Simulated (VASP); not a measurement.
Set up this calculation in VASP 6.6.1, as the native input.

```
Task                   : single point
Functional             : PBE
Potentials or basis    : VASP PAW PBE potentials, release 64 (B, N)
Cutoff                 : 600 eV
k mesh                 : 12 × 12 × 4
Occupations            : gaussian, width 0.05 eV
Spin                   : no spin polarisation
Dipole correction      : no
Further INCAR settings : ALGO = Normal; EDIFF = 1e-06; NBANDS = 16
```

The structure of BN lies in POSCAR:

```
BN
1.0
    2.3640473002      0.0000000000      0.0000000000
   -1.1820236501      2.0473250177      0.0000000000
    0.0000000000      0.0000000000      9.4220566182
B N
2 2
Direct
    0.3333333333      0.6666666667      0.2500000000
    0.6666666667      0.3333333333      0.7500000000
    0.3333333333      0.6666666667      0.7500000000
    0.6666666667      0.3333333333      0.2500000000
```

This cell differs from its parent crystal: ratio of the length along z to the lengths across it x 1.2, volume and fractional coordinates fixed.

These files were run (other wordings do the same):

INCAR

```
PREC = Accurate
ENCUT = 600
EDIFF = 1E-6
ISMEAR = 0
SIGMA = 0.05
LREAL = F
LASPH = T
NELM = 120
ALGO = Normal
ISIF = 2
LWAVE = F
LCHARG = F
GGA = PE
NBANDS = 16
GGA_COMPAT = F
```

KPOINTS

```
regular mesh
0
Gamma
  12 12 4
```

Potentials or basis: VASP PAW PBE potentials, release 64 (B, N).

Launch:

```sh
$ cat potpaw_PBE.64/B/POTCAR potpaw_PBE.64/N/POTCAR > POTCAR
$ mpirun -np 1 vasp_std > vasp.out
```

Results of the run:

* Pressure: 39.5 GPa
* Band gap on the k mesh: 3.95 eV (least direct gap 5.06 eV)

Caveat: the stress differs along the axes, from -0 to 59 GPa; this functional lacks dispersion, which binds layers or chains, so the pressure and a relaxed spacing across them are unreliable.

It took 34 s on 1 thread of Intel Xeon 8481C, with other jobs on the host, peak memory 0.19 GiB.
